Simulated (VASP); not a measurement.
A run of VASP 6.6.1 is set up as follows.

The input INCAR:

```
ALGO = Fast
EDIFF = 1E-7
ENCUT = 520
GGA = PE
ISIF = 2
ISMEAR = 0
LASPH = True
LCHARG = False
LREAL = False
LWAVE = False
NBANDS = 96
NELM = 80
PREC = Accurate
SIGMA = 0.1
```

KPOINTS

```
k-points
0
Gamma
  4 4 2
```

File POSCAR:

```
ZrRh2
1.0
    5.6522916888      0.0000000000     -0.0202740294
    0.0000000000      4.1105498520      0.0000000000
   -1.9999979410      0.0000000000      8.4381867411
Zr Rh
4 8
Direct
    0.0000000000      0.5000000000      0.0000000000
    0.0000000000      0.0000000000      0.5000000000
    0.4041593276      0.5000000000      0.6909519624
    0.5958406724      0.5000000000      0.3090480376
    0.6935228800      0.0000000000      0.8343000268
    0.8085887518      0.0000000000      0.1710715247
    0.8699904343      0.5000000000      0.6552712726
    0.3064771200      0.0000000000      0.1656999732
    0.1914112482      0.0000000000      0.8289284753
    0.5000000000      0.0000000000      0.5000000000
    0.5000000000      0.5000000000      0.0000000000
    0.1300095657      0.5000000000      0.3447287274
```

Potentials or basis: VASP PAW PBE potentials, release 64 (Zr_sv, Rh_pv).

The run is started by

```bash
$ cat potpaw_PBE.64/Zr_sv/POTCAR potpaw_PBE.64/Rh_pv/POTCAR > POTCAR
$ mpirun -np 1 vasp_std > vasp.out
```

Question: What does it give for the band gap on the k mesh?

Answer: Zero (bands 84 and 85 overlap by 1.08 eV).

Question: Estimate the pressure.

Answer: -0.1 GPa.

Question: Predict the largest force.

Answer: 0.027 eV/Å.

Stress tensor (GPa, compression positive):
```
-0.20  0.00 -0.02
 0.00 -0.05  0.00
-0.02  0.00 -0.04
```

Caveat: the k points lie up to 0.38 Å⁻¹ apart, too coarse for converged energies and pressures of a metal.

The PBE single point behind this (12 atoms in its input) took 10 min of wall time on one MPI rank of Intel Xeon Platinum 8488C (Sapphire Rapids). The host was shared with other jobs.
